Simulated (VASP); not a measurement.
# PbS2 (fluorite type) (Fm-3m) in VASP: further runs, part 2 of 2

VASP 6.6.1. The steps go on from the part before.

## (3) Electric field gradients, PBE

Contents of INCAR:

```
PREC = Accurate ; ENCUT = 400
EDIFF = 1E-8 ; ISMEAR = -1
SIGMA = 0.03 ; LREAL = F
LASPH = T ; NELM = 120
ALGO = Normal ; ISIF = 2
LWAVE = F ; LCHARG = F
GGA = PE ; LEFG = T
NBANDS = 20 ; GGA_COMPAT = F
```

Contents of KPOINTS:

```
Automatic mesh
0
Gamma
  9 9 9
```

Contents of POSCAR:

```
PbS2
1.0
    0.0000000000      3.3944087454      3.3944087454
    3.3944087454      0.0000000000      3.3944087454
    3.3944087454      3.3944087454      0.0000000000
Pb S
1 2
Direct
    0.0000000000      0.0000000000      0.0000000000
    0.2500000000      0.2500000000      0.2500000000
    0.7500000000      0.7500000000      0.7500000000
```

Potentials or basis: VASP PAW PBE potentials, release 64 (Pb_d, S).

Command:

```sh
> cat potpaw_PBE.64/Pb_d/POTCAR potpaw_PBE.64/S/POTCAR > POTCAR
> mpirun -np 1 vasp_std > vasp.out
```

OUTCAR:

```text
PREC = Accurate
   ENCUT = 400
   EDIFF = 1E-8
   ISMEAR = -1
   LREAL = F
   LASPH = T
   NELM = 120
   ISIF = 2
   GGA = PE

 ion  position               nearest neighbor table
   1  0.000  0.000  0.000-   3 2.94   3 2.94   3 2.94   2 2.94   3 2.94   2 2.94   2 2.94   2 2.94

   2  0.250  0.250  0.250-   1 2.94   1 2.94   1 2.94   1 2.94
   3  0.750  0.750  0.750-   1 2.94   1 2.94   1 2.94   1 2.94

  LATTYP: Found a face centered cubic cell.
 ALAT       =     6.7888174908

  Lattice vectors:

 A1 = (   0.0000000000,   3.3944087454,   3.3944087454)
 A2 = (   3.3944087454,   0.0000000000,   3.3944087454)
 A3 = (   3.3944087454,   3.3944087454,   0.0000000000)

Analysis of symmetry for initial positions (statically):
=====================================================================
 Subroutine PRICEL returns:
 Original cell was already a primitive cell.

 Routine SETGRP: Setting up the symmetry group for a
 face centered cubic supercell.

 Subroutine GETGRP returns: Found 48 space group operations
 (whereof 48 operations were pure point group operations)
 out of a pool of 48 trial point group operations.

The static configuration has the point symmetry O_h .

Analysis of symmetry for dynamics (positions and initial velocities):
=====================================================================
 Subroutine PRICEL returns:
 Original cell was already a primitive cell.

 Routine SETGRP: Setting up the symmetry group for a
 face centered cubic supercell.

 Subroutine GETGRP returns: Found 48 space group operations
 (whereof 48 operations were pure point group operations)
 out of a pool of 48 trial point group operations.
[... 155 lines left out ...]
 Fermi energy:         3.8096599391

 k-point     1 :       0.0000    0.0000    0.0000
  band No.  band energies     occupation
      1     -12.2344      2.00000
      2     -12.2344      2.00000
      3     -12.2344      2.00000
      4     -12.1880      2.00000
      5     -12.1880      2.00000
      6      -9.3184      2.00000
[... 541 lines left out ...]
     19      11.9417      0.00000
     20      13.3085      0.00000

 [... further k-points ...]
[... 5 lines left out ...]
  --------------------------------------------------------------------------------------
  -------------------------------------------------------------------------------------
  Total       -0.0156937     -0.0156937     -0.0156937     -0.0000000     -0.0000000      0.0000000
  in kB       -0.3214511     -0.3214511     -0.3214511     -0.0000000     -0.0000000      0.0000000
  external PRESSURE =      -0.3214511 kB  Pullay stress =       0.0000000 kB

 VOLUME and BASIS-vectors are now :
 -----------------------------------------------------------------------------
  energy-cutoff  :      400.00
  volume of cell :       78.22
      direct lattice vectors                 reciprocal lattice vectors
     0.000000000  3.394408745  3.394408745    -0.147301058  0.147301058  0.147301058
     3.394408745  0.000000000  3.394408745     0.147301058 -0.147301058  0.147301058
     3.394408745  3.394408745  0.000000000     0.147301058  0.147301058 -0.147301058

 POSITION                                       TOTAL-FORCE (eV/Angst)
 -----------------------------------------------------------------------------------
      0.00000      0.00000      0.00000         0.000000      0.000000     -0.000000
      1.69720      1.69720      1.69720         0.000000      0.000000      0.000000
      5.09161      5.09161      5.09161        -0.000000     -0.000000     -0.000000
 -----------------------------------------------------------------------------------
    total drift:                                0.000000     -0.000000      0.000000

  FREE ENERGIE OF THE ION-ELECTRON SYSTEM (eV)
  ---------------------------------------------------
  free  energy   TOTEN  =       -10.9215877647 eV

  energy  without entropy=      -10.9077474619  energy(sigma->0) =      -10.91466761

 Electric field gradients (V/A^2)
---------------------------------------------------------------------
 ion       V_xx      V_yy      V_zz      V_xy      V_xz      V_yz
---------------------------------------------------------------------
   1       0.000    -0.000    -0.000    -0.001    -0.001    -0.001
   2      -0.000     0.000     0.000    -0.000    -0.000    -0.000
   3      -0.000    -0.000     0.000    -0.000    -0.000    -0.000
---------------------------------------------------------------------

 Electric field gradients after diagonalization (V/A^2)
 (convention: |V_zz| > |V_xx| > |V_yy|)
----------------------------------------------------------------------
 ion       V_xx      V_yy      V_zz     asymmetry (V_yy - V_xx)/ V_zz
----------------------------------------------------------------------
   1       0.001     0.001    -0.002       0.000
   2       0.000     0.000    -0.001       0.000
   3       0.000     0.000    -0.001       0.000
----------------------------------------------------------------------

           NMR quadrupolar parameters

 Cq : quadrupolar parameter    Cq=e*Q*V_zz/h
 eta: asymmetry parameters     (V_yy - V_xx)/ V_zz
 Q  : nuclear electric quadrupole moment in mb (millibarn)
----------------------------------------------------------------------
 ion       Cq(MHz)       eta       Q (mb)
----------------------------------------------------------------------
   1      -0.000       0.000       1.000
   2      -0.000       0.000       1.000
   3      -0.000       0.000       1.000
----------------------------------------------------------------------
```

OSZICAR:

```text
N       E                     dE             d eps       ncg     rms          rms(c)
DAV:   1     0.204123697522E+03    0.20412E+03   -0.10452E+04  1400   0.105E+03
DAV:   2     0.669574875135E+01   -0.19743E+03   -0.19043E+03  1532   0.294E+02
DAV:   3    -0.106022242136E+02   -0.17298E+02   -0.16886E+02  1772   0.962E+01
DAV:   4    -0.111911606257E+02   -0.58894E+00   -0.58706E+00  1644   0.194E+01
DAV:   5    -0.112186295628E+02   -0.27469E-01   -0.27462E-01  1996   0.416E+00    0.537E+00
DAV:   6    -0.109160276121E+02    0.30260E+00   -0.87040E-01  2132   0.845E+00    0.353E+00
DAV:   7    -0.109178184031E+02   -0.17908E-02   -0.99250E-02  1592   0.178E+00    0.174E+00
DAV:   8    -0.109211641480E+02   -0.33457E-02   -0.10848E-02  1572   0.132E+00    0.111E-01
DAV:   9    -0.109213103372E+02   -0.14619E-03   -0.91896E-04  1724   0.404E-01    0.569E-02
DAV:  10    -0.109215373362E+02   -0.22700E-03   -0.23663E-04  1492   0.106E-01    0.187E-02
DAV:  11    -0.109215842131E+02   -0.46877E-04   -0.82899E-05  1524   0.937E-02    0.925E-03
DAV:  12    -0.109215871980E+02   -0.29849E-05   -0.92115E-06  1556   0.193E-02    0.255E-03
DAV:  13    -0.109215877891E+02   -0.59113E-06   -0.11921E-06  1548   0.803E-03    0.180E-03
DAV:  14    -0.109215877599E+02    0.29191E-07   -0.65986E-08  1852   0.138E-03    0.356E-04
DAV:  15    -0.109215877647E+02   -0.47626E-08   -0.11179E-08  1248   0.101E-03
   1 F= -.10921588E+02 E0= -.10914668E+02  d E =-.138403E-01
```

It took 38 s on 1 thread of Intel Xeon 8259CL, shared host; peak memory 0.19 GiB.

Results:

```yaml
Free_energy: -10.9216 eV
Pressure: 0.0 GPa
Largest_electric_field_gradient_by_atom: zero within the noise of the run
```

Levels at points of the mesh, in eV from the Fermi level:
| k point | band 10 | band 11 | band 12 | band 13 | band 14 | band 15 | band 16 | band 17 |
| --- | --- | --- | --- | --- | --- | --- | --- | --- |
| (0.00, 0.00, 0.00) | -2.10 | -2.10 | -0.97 | -0.97 | -0.97 | 2.85 | 2.85 | 2.85 |

Caveat: this odd mesh misses L, so gap, dielectric constants and Born charges aren't listed; spin-orbit coupling is left out, which moves the levels of the heavy elements.
